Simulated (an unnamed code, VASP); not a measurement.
## One calculation of NbIn7As8, two programs

INCAR

```
  ALGO = Normal
  EDIFF = 1E-6
  ENCUT = 500
  GGA = PS
  GGA_COMPAT = False
  ISIF = 2
  ISMEAR = 0
  ISPIN = 2
  LASPH = True
  LCHARG = False
  LMAXMIX = 4
  LORBIT = 11
  LREAL = False
  LWAVE = False
  MAGMOM = 2 0 0 0 0 0 0 0 0 0 0 0 0 0 0 0
  NBANDS = 90
  NELM = 200
  PREC = Accurate
  SIGMA = 0.05
```

KPOINTS

```
k-points
0
Gamma
  3 3 3
```

POSCAR

```
NbIn7As8
1.0
    0.0000000000      6.0580000000      6.0580000000
    6.0580000000      0.0000000000      6.0580000000
    6.0580000000      6.0580000000      0.0000000000
Nb In As
1 7 8
Direct
    1.0000000000      0.0000000000      0.0000000000
    0.9999597978      0.9999597978      0.5000402022
    0.9999597978      0.5000402022      0.9999597978
    0.9999597978      0.5000402022      0.5000402022
    0.5000402022      0.9999597978      0.9999597978
    0.5000402022      0.9999597978      0.5000402022
    0.5000402022      0.5000402022      0.9999597978
    0.5000000000      0.5000000000      0.5000000000
    0.1225682241      0.1225682241      0.1225682241
    0.1225682241      0.1225682241      0.6322953277
    0.1225682241      0.6322953277      0.1225682241
    0.1252568657      0.6249143781      0.6249143781
    0.6322953277      0.1225682241      0.1225682241
    0.6249143781      0.1252568657      0.6249143781
    0.6249143781      0.6249143781      0.1252568657
    0.6249143781      0.6249143781      0.6249143781
```

Input for the unnamed code:

```yaml
crystal:
  lattice:
    - [0.0, 6.058, 6.058]
    - [6.058, 0.0, 6.058]
    - [6.058, 6.058, 0.0]
  atoms:
    - { symbol: Nb, position: [1.0, 0.0, 0.0], spin: 2.0 }
    - { symbol: In, position: [0.9999597978, 0.9999597978, 0.5000402022] }
    - { symbol: In, position: [0.9999597978, 0.5000402022, 0.9999597978] }
    - { symbol: In, position: [0.9999597978, 0.5000402022, 0.5000402022] }
    - { symbol: In, position: [0.5000402022, 0.9999597978, 0.9999597978] }
    - { symbol: In, position: [0.5000402022, 0.9999597978, 0.5000402022] }
    - { symbol: In, position: [0.5000402022, 0.5000402022, 0.9999597978] }
    - { symbol: In, position: [0.5, 0.5, 0.5] }
    - { symbol: As, position: [0.1225682241, 0.1225682241, 0.1225682241] }
    - { symbol: As, position: [0.1225682241, 0.1225682241, 0.6322953277] }
    - { symbol: As, position: [0.1225682241, 0.6322953277, 0.1225682241] }
    - { symbol: As, position: [0.1252568657, 0.6249143781, 0.6249143781] }
    - { symbol: As, position: [0.6322953277, 0.1225682241, 0.1225682241] }
    - { symbol: As, position: [0.6249143781, 0.1252568657, 0.6249143781] }
    - { symbol: As, position: [0.6249143781, 0.6249143781, 0.1252568657] }
    - { symbol: As, position: [0.6249143781, 0.6249143781, 0.6249143781] }
basis:
  ecutwfc: 420
  ecutrho_ratio: 4
kpoints:
  mp_grid: { grid: [3, 3, 3] }
hamiltonian:
  xc: pbesol
scf:
  occupations: { method: gaussian, width: 0.05 }
output:
  forces: true
  stress: true
  eigenvalues: true
  populations: true
  hubbard: { sites: [{ site: 0, l: d }] }
magnetization:
  spin_polarized: true
```

Alike in both runs: task single point; functional PBEsol; k mesh 3 × 3 × 3; occupations gaussian, width 0.05 eV; collinear spin.

```csv
,VASP,unnamed code
version,VASP 6.6.1,unnamed code
potentials or method,"VASP PAW PBE potentials, release 64 (Nb_sv, In_d, As)","scalar-relativistic, plane waves, PAW"
plane-wave cutoff (eV),500,420
valence electrons in the cell,144,224
```

The unnamed code gave:

* gap on the k mesh at the Fermi level (eV): none
* pressure (GPa): 0.2
* rms of the force components (eV/Å): 0.120
* net moment per atom (μB): 0.12
* size of the moment on the site where the two differ most (μB): 1.01

Question: Which values does VASP return?

Answer: gap on the k mesh at the Fermi level (eV): none; pressure (GPa): 0.3; rms of the force components (eV/Å): 0.121; net moment per atom (μB): 0.12; size of the moment on the site where the two differ most (μB): 1.16.

VASP's potentials were made for PBE, not for PBEsol. Site moments also hang on the region over which each program counts them. Atom by atom the forces differ by 0.002 eV/Å (rms over components). A gap of «none» marks a metal or a gap that the smearing closes. VASP's potentials hold 144 valence electrons a cell and the unnamed code's 224, so a difference there can come from the potentials and not from the codes.

How long it took:

- unnamed code: 11 s of wall time on 8 threads of an Arm Neoverse V2, started by `dft run input.yaml --threads 8 --pin off --max-ram 16384MiB --backend cpu --events-out ev --progress --plain --runs-dir out`.

Each time is that of a single run on a shared host, so it is rough. A time includes anything else that the run computed. The unnamed code was a development build.
